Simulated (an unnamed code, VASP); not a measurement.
## Two plane-wave programs on YbRu3

The input INCAR:

```
SYSTEM = YbRu3
PREC     = Accurate       ! precision mode
ENCUT    = 600            ! plane-wave cutoff, eV
EDIFF    = 1E-6           ! SCF threshold, eV
ISMEAR   = 0              ! smearing method
SIGMA    = 0.05           ! smearing width, eV
LREAL    = .FALSE.        ! projectors in reciprocal space
LASPH    = .TRUE.         ! aspherical terms in the spheres
NELM     = 200            ! most SCF steps
ALGO     = Normal         ! electronic algorithm
ISIF     = 2              ! what is computed and relaxed
LWAVE    = .FALSE.        ! write WAVECAR
LCHARG   = .FALSE.        ! write CHGCAR
GGA      = PS             ! functional
NBANDS   = 41             ! bands
GGA_COMPAT= .FALSE.      
LMAXMIX  = 6              ! l up to which the mixer works
```

KPOINTS

```
regular mesh
0
G
  8 8 8
  0 0 0
```

POSCAR

```
YbRu3
1.0
    3.9430422877      0.0000000000      0.0000000000
    0.0000000000      3.9430422877      0.0000000000
    0.0000000000      0.0000000000      4.0613335563
Yb Ru
1 3
Direct
    0.0000000000      0.0000000000      0.0000000000
    0.0000000000      0.5000000000      0.5000000000
    0.5000000000      0.5000000000      0.0000000000
    0.5000000000      0.0000000000      0.5000000000
```

Input for the unnamed code:

```yaml
crystal:
  lattice:
    - [3.9430422877, 0.0, 0.0]
    - [0.0, 3.9430422877, 0.0]
    - [0.0, 0.0, 4.0613335563]
  atoms:
    - { symbol: Yb, position: [0.0, 0.0, 0.0] }
    - { symbol: Ru, position: [0.0, 0.5, 0.5] }
    - { symbol: Ru, position: [0.5, 0.5, 0.0] }
    - { symbol: Ru, position: [0.5, 0.0, 0.5] }
basis:
  ecutwfc: 420
  ecutrho_ratio: 4
kpoints:
  mp_grid: { grid: [8, 8, 8] }
hamiltonian:
  xc: pbesol
scf:
  occupations: { method: gaussian, width: 0.05 }
output:
  forces: true
  stress: true
  eigenvalues: true
```

Change from the starting cell: strain e3 = +0.03, atoms carried along.

Alike in both runs: task single point; functional PBEsol; k mesh 8 × 8 × 8; occupations gaussian, width 0.05 eV; no spin polarisation.

|  | VASP | unnamed code |
| --- | --- | --- |
| version | VASP 6.6.1 | unnamed code |
| potentials or method | VASP PAW PBE potentials, release 64 (Yb, Ru_pv) | scalar-relativistic, plane waves, PAW |
| plane-wave cutoff (eV) | 600 | 420 |
| valence electrons in the cell | 66 | 72 |

```csv
,VASP,unnamed code,unnamed code less VASP
gap on the k mesh at the Fermi level (eV),none,none,-
pressure (GPa),-5.4,-5.6,-0.21
"traceless stress, the component that is largest in VASP (GPa)",-1.64,-1.63,+0.007
```

VASP's potentials were made for PBE, not for PBEsol. A gap of «none» marks a metal or a gap that the smearing closes. VASP's potentials hold 66 valence electrons a cell and the unnamed code's 72, so a difference there can come from the potentials and not from the codes.

Spin-orbit coupling is off throughout.
